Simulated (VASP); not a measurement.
# TaC (Fm-3m) in VASP: further runs

The runs below take TaC through single point, with revPBE, PBEsol+D4.

Everything below comes from runs of VASP 6.6.1. Logs are shortened: lines on timing, memory, paths and dates and some standing lists are left out, and cuts for length are marked.

## Step 1: The cell of the first run

Symmetry: Fm-3m, No. 225, cubic system. Conventional cell: a = 4.355 Å, b = 4.355 Å, c = 4.355 Å, α = 90.00°, β = 90.00°, γ = 90.00°. Within 2.9 Å of Ta (site symmetry m-3m) lie 6 C at 2.18 Å. C (site symmetry m-3m) has 6 Ta at 2.18 Å within 2.9 Å.

## Step 2: Single point, revPBE

Input file INCAR:

```
  PREC = Accurate
  ENCUT = 600
  EDIFF = 1E-6
  ISMEAR = -1
  SIGMA = 0.05
  LREAL = F
  LASPH = T
  NELM = 120
  ALGO = Normal
  ISIF = 2
  LWAVE = F
  LCHARG = T
  GGA = RE
  LELF = T
  LVHAR = T
  NBANDS = 14
  GGA_COMPAT = F
```

Input file KPOINTS:

```
regular mesh
0
Gamma
  10 10 10
```

Input file POSCAR:

```
TaC
1.0
    0.0000000000      2.1776199197      2.1776199197
    2.1776199197      0.0000000000      2.1776199197
    2.1776199197      2.1776199197      0.0000000000
Ta C
1 1
Direct
    0.0000000000      0.0000000000      0.0000000000
    0.5000000000      0.5000000000      0.5000000000
```

Potentials or basis: VASP PAW PBE potentials, release 64 (Ta_pv, C).

Command:

```bash
$ cat potpaw_PBE.64/Ta_pv/POTCAR potpaw_PBE.64/C/POTCAR > POTCAR
$ mpirun -np 1 vasp_std > vasp.out
```

OUTCAR:

```text
PREC = Accurate
   ENCUT = 600
   EDIFF = 1E-6
   ISMEAR = -1
   LREAL = F
   LASPH = T
   NELM = 120
   ISIF = 2
   GGA = RE

 ion  position               nearest neighbor table
   1  0.000  0.000  0.000-   2 2.18   2 2.18   2 2.18   2 2.18   2 2.18   2 2.18
   2  0.500  0.500  0.500-   1 2.18   1 2.18   1 2.18   1 2.18   1 2.18   1 2.18

  LATTYP: Found a face centered cubic cell.
 ALAT       =     4.3552398394

  Lattice vectors:

 A1 = (   0.0000000000,   2.1776199197,   2.1776199197)
 A2 = (   2.1776199197,   0.0000000000,   2.1776199197)
 A3 = (   2.1776199197,   2.1776199197,   0.0000000000)

Analysis of symmetry for initial positions (statically):
=====================================================================
 Subroutine PRICEL returns:
 Original cell was already a primitive cell.

 Routine SETGRP: Setting up the symmetry group for a
 face centered cubic supercell.

 Subroutine GETGRP returns: Found 48 space group operations
 (whereof 48 operations were pure point group operations)
 out of a pool of 48 trial point group operations.

The static configuration has the point symmetry O_h .

Analysis of symmetry for dynamics (positions and initial velocities):
=====================================================================
 Subroutine PRICEL returns:
 Original cell was already a primitive cell.

 Routine SETGRP: Setting up the symmetry group for a
 face centered cubic supercell.

 Subroutine GETGRP returns: Found 48 space group operations
 (whereof 48 operations were pure point group operations)
 out of a pool of 48 trial point group operations.

The dynamic configuration has the point symmetry O_h .

 Subroutine INISYM returns: Found 48 space group operations
 (whereof 48 operations are pure point group operations),
 and found     1 'primitive' translations

----------------------------------------------------------------------------------------

                                     Primitive cell

  volume of cell :      20.6527

  direct lattice vectors                    reciprocal lattice vectors
     0.000000000  2.177619920  2.177619920    -0.229608480  0.229608480  0.229608480
     2.177619920  0.000000000  2.177619920     0.229608480 -0.229608480  0.229608480
     2.177619920  2.177619920  0.000000000     0.229608480  0.229608480 -0.229608480

  length of vectors
     3.079619624  3.079619624  3.079619624     0.397693553  0.397693553  0.397693553

  position of ions in fractional coordinates (direct lattice)
     0.000000000  0.000000000  0.000000000
     0.500000000  0.500000000  0.500000000

[... 87 lines left out ...]
   NELECT =      15.0000    total number of electrons
   NUPDOWN=      -1.0000    fix difference up-down
   EMIN   =  10.00;   EMAX   =-10.00  energy-range for DOS
   EFERMI =   0.00;   METHOD = LEGACY
   ISMEAR =    -1;   SIGMA  =   0.05  broadening in eV -4-tet -1-fermi 0-gaus
   EFERMI_NEDOS =   21; number of points for ismear=-14 and -15
   IALGO  =     38    algorithm
   IMIX   =      4    mixing-type and parameters
     AMIX     =   0.40;   BMIX     =  1.00
     AMIX_MAG =   1.60;   BMIX_MAG =  1.00
  volume/ion in A,a.u.               =      10.33        69.69
  Fermi-wavevector in a.u.,A,eV,Ry     =   1.471566  2.780857 29.463517  2.165507
  Thomas-Fermi vector in A             =   2.586687
   LORBIT       =      0    0 simple, 1 ext, 2 COOP (PROOUT), +10 PAW based schemes
   GGA     = RE    functional components
   LHFCALC =     F    Hartree Fock is set to
   AEXX    =    0.0000 exact exchange contribution
   IVDW    =     0    specifies the selected vdW correction
   LEPSILON=     F    determine dielectric tensor
   LRPA    =     F    only Hartree local field effects (RPA)
 non-spin polarized calculation
  energy-cutoff  :      600.00
  volume of cell :       20.65
 maximum number of plane-waves:       701
 NGX is ok and might be reduce to    28
   NGX = 13   NGY = 13   NGZ = 13

 number of electron      15.0000001 magnetization

 Free energy of the ion-electron system (eV)
  ---------------------------------------------------
  ext. energy  EPLUGINS =         0.00000000
  ---------------------------------------------------
  free energy    TOTEN  =       -21.19991446 eV

  energy without entropy =      -21.19785790  energy(sigma->0) =      -21.19888618

 E-fermi :   9.1159     XC(G=0): -13.5320

 val. band max:        9.0787541003   @ k =   0.2000   0.0000   0.0000
 cond. band min:       9.3074623668   @ k =  -0.4000   0.3000   0.0000
 fundamental gap:      0.2287082665
 Fermi energy:         9.1159328370

 k-point     1 :       0.0000    0.0000    0.0000
  band No.  band energies     occupation
      1     -25.7060      2.00000
      2     -25.7060      2.00000
      3     -25.7060      2.00000
      4      -6.1642      2.00000
      5       7.7186      2.00000
      6       7.7186      2.00000
      7       7.7186      2.00000
      8       8.6488      1.99982
      9       8.6488      1.99982
     10       8.6488      1.99982
     11       9.9120      0.00000
     12       9.9120      0.00000
     13      16.5574      0.00000
     14      19.2748      0.00000
[... 377 lines left out ...]
      1     -26.3772      2.00000
      2     -25.9769      2.00000
      3     -25.9485      2.00000
      4      -3.6958      2.00000
      5       2.9097      2.00000
      6       4.5061      2.00000
      7       6.3449      2.00000
      8       7.2515      2.00000
      9      12.2164      0.00000
     10      13.6232      0.00000
     11      13.8466      0.00000
     12      17.2032      0.00000
     13      20.5449      0.00000
     14      21.9669      0.00000

 [... further k-points ...]

------------------------ aborting loop because EDIFF is reached ----------------------------------------

  FORCE on cell =-STRESS in cart. coord.  units (eV):
  Direction    XX          YY          ZZ          XY          YZ          ZX
  --------------------------------------------------------------------------------------
  -------------------------------------------------------------------------------------
  Total        4.5868073      4.5868073      4.5868073      0.0000000      0.0000000      0.0000000
  in kB      355.8318706    355.8318706    355.8318706      0.0000000      0.0000000      0.0000000
  external PRESSURE =     355.8318706 kB  Pullay stress =       0.0000000 kB

 VOLUME and BASIS-vectors are now :
 -----------------------------------------------------------------------------
  energy-cutoff  :      600.00
  volume of cell :       20.65
      direct lattice vectors                 reciprocal lattice vectors
     0.000000000  2.177619920  2.177619920    -0.229608480  0.229608480  0.229608480
     2.177619920  0.000000000  2.177619920     0.229608480 -0.229608480  0.229608480
     2.177619920  2.177619920  0.000000000     0.229608480  0.229608480 -0.229608480

 POSITION                                       TOTAL-FORCE (eV/Angst)
 -----------------------------------------------------------------------------------
      0.00000      0.00000      0.00000         0.000000      0.000000     -0.000000
      2.17762      2.17762      2.17762         0.000000      0.000000      0.000000
 -----------------------------------------------------------------------------------
    total drift:                                0.000000      0.000000      0.000000

  FREE ENERGIE OF THE ION-ELECTRON SYSTEM (eV)
  ---------------------------------------------------
  free  energy   TOTEN  =       -21.1999144611 eV

  energy  without entropy=      -21.1978579008  energy(sigma->0) =      -21.19888618
```

OSZICAR:

```text
N       E                     dE             d eps       ncg     rms          rms(c)
DAV:   1     0.875984904001E+02    0.87598E+02   -0.84388E+03  1316   0.118E+03
DAV:   2    -0.218355586084E+02   -0.10943E+03   -0.10435E+03  1586   0.308E+02
DAV:   3    -0.245550949562E+02   -0.27195E+01   -0.27003E+01  1604   0.432E+01
DAV:   4    -0.245692507750E+02   -0.14156E-01   -0.14153E-01  1496   0.346E+00
DAV:   5    -0.245693200742E+02   -0.69299E-04   -0.69299E-04  1562   0.230E-01    0.280E+01
DAV:   6    -0.212225783577E+02    0.33467E+01   -0.68648E+00  1542   0.248E+01    0.106E+01
DAV:   7    -0.212247734766E+02   -0.21951E-02   -0.52353E-01  1640   0.498E+00    0.676E+00
DAV:   8    -0.212068689632E+02    0.17905E-01   -0.81250E-02  1508   0.215E+00    0.161E+00
DAV:   9    -0.211998586203E+02    0.70103E-02   -0.13974E-02  1526   0.801E-01    0.114E-01
DAV:  10    -0.211999159263E+02   -0.57306E-04   -0.80173E-04  1598   0.287E-01    0.569E-02
DAV:  11    -0.211999161256E+02   -0.19930E-06   -0.12458E-05  1586   0.398E-02    0.951E-03
DAV:  12    -0.211999145585E+02    0.15672E-05   -0.13748E-06  1054   0.121E-02    0.129E-03
DAV:  13    -0.211999144611E+02    0.97405E-07   -0.10263E-07   976   0.325E-03
   1 F= -.21199914E+02 E0= -.21198886E+02  d E =-.205656E-02
```

Wall time 12 s (1 thread of Intel Xeon Platinum 8488C (Sapphire Rapids), shared host); peak memory 0.17 GiB.

Results:

* Free energy: -21.1999 eV
* Pressure: 35.6 GPa
* Band gap on the k mesh: zero (an odd number of electrons rules out a gap without spin polarisation)

Levels at points of the mesh, in eV from the Fermi level:
```tsv
k point	band 5	band 6	band 7	band 8	band 9	band 10	band 11	band 12
(0.00, 0.00, 0.00)	-1.40	-1.40	-1.40	-0.47	-0.47	-0.47	0.80	0.80
(0.50, 0.00, 0.00)	-9.16	-5.81	-5.81	3.09	3.09	4.17	5.67	10.92
(0.50, 0.50, 0.00)	-4.90	-4.59	-1.72	-1.72	2.96	4.62	4.62	7.79
```

Caveat: the cell stands under pressure; the PAW data sets were made with another functional, which shifts forces and pressure a little; spin-orbit coupling is left out, which moves the levels of the heavy elements.

(Part 1 of 2 ends here.)
